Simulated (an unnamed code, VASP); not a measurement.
Sr2C: VASP beside the unnamed code

```
C Sr
1.0
     0.06223    3.38306    3.38306
     3.38306    0.06223    3.38306
     3.38306    3.38306    0.06223
C Sr
1 2
Direct
  0.00000 0.00000 0.00000
  0.25000 0.25000 0.25000
  0.75000 0.75000 0.75000
```

Change from the starting cell: epitaxial_111 strain -1.2%.

Alike in both runs: task single point; functional HSE06; k mesh 4 × 4 × 4; occupations fermi-dirac, width 0.02 eV; no spin polarisation.

|  | VASP | unnamed code |
| --- | --- | --- |
| version | VASP 6.6.1 | unnamed code |
| potentials or method | VASP PAW PBE potentials, release 64 (C, Sr_sv) | plane waves, PAW |
| plane-wave cutoff (eV) | 520 | 420 |
| valence electrons in the cell | 24 | 24 |

```tsv
	VASP	unnamed code	unnamed code less VASP
pressure (GPa)	0.8	0.5	-0.22
traceless stress, the component that is largest in VASP (GPa)	-0.15	-0.14	+0.003
```

The functional is the same, so the differences come from potentials, cutoffs and numerics. The unnamed code's warnings: stress exchange threshold loose, stress scf threshold loose.

Cost of the runs:

- unnamed code: 16 s of wall time on 4 threads of an Arm Neoverse V2, started by `dft run input.yaml --threads 4 --pin off --max-ram 3686MiB --backend cpu --events-out ev --progress --plain --runs-dir out`.

Each time is that of a single run on a shared host, so it is rough. A run may also have computed things that aren't shown. The unnamed code was a development build. These times show the scale of the cost.
